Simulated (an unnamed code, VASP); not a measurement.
**One calculation of C, two programs**

```
CELL_PARAMETERS angstrom
0.00000 1.78014 1.78014
1.78014 0.00000 1.78014
1.78014 1.78014 0.00000
ATOMIC_POSITIONS crystal
C 0.75000 0.75000 0.75000
C 0.50000 0.50000 0.50000
```

Alike in both runs: functional r2SCAN; k mesh 12 × 12 × 12; occupations gaussian, width 0.02 eV; no spin polarisation.

The unnamed code relaxed the structure, and its values are those at the end. VASP's run is a single point on that final structure, the one shown.

|  | VASP | unnamed code |
| --- | --- | --- |
| version | VASP 6.6.1 | unnamed code |
| potentials or method | VASP PAW PBE potentials, release 64 (C) | scalar-relativistic, plane waves, PAW |
| plane-wave cutoff (eV) | 660 | 500 |
| valence electrons in the cell | 8 | 8 |

```csv
,VASP,unnamed code,unnamed code less VASP
gap on the k mesh at the Fermi level (eV),4.36,4.39,+0.029
least direct gap on the mesh (eV),5.85,5.90,+0.044
pressure (GPa),0.1,0.0,-0.13
```

VASP's potentials were made for PBE, not for r2SCAN. The functional is the same, so the differences come from potentials, cutoffs and numerics.

Time and hardware:

|  | unnamed code | VASP |
| --- | --- | --- |
| wall time | 2.7 s | not given |
| run on | 4 threads | 1 core |
| processor | Arm Neoverse N1 | Intel Xeon 8259CL |
| launch command | `dft run input.yaml --threads 4 --pin off --max-ram 6144MiB --backend cpu --events-out ev --progress --plain --runs-dir out` | `mpirun -np 1 vasp_std > vasp.out` |

Each time is that of a single run on a host shared with other jobs, which can slow it. The unnamed code's time covers its whole relaxation, of 4 steps. The unnamed code was a development build. These times show the scale of the cost.
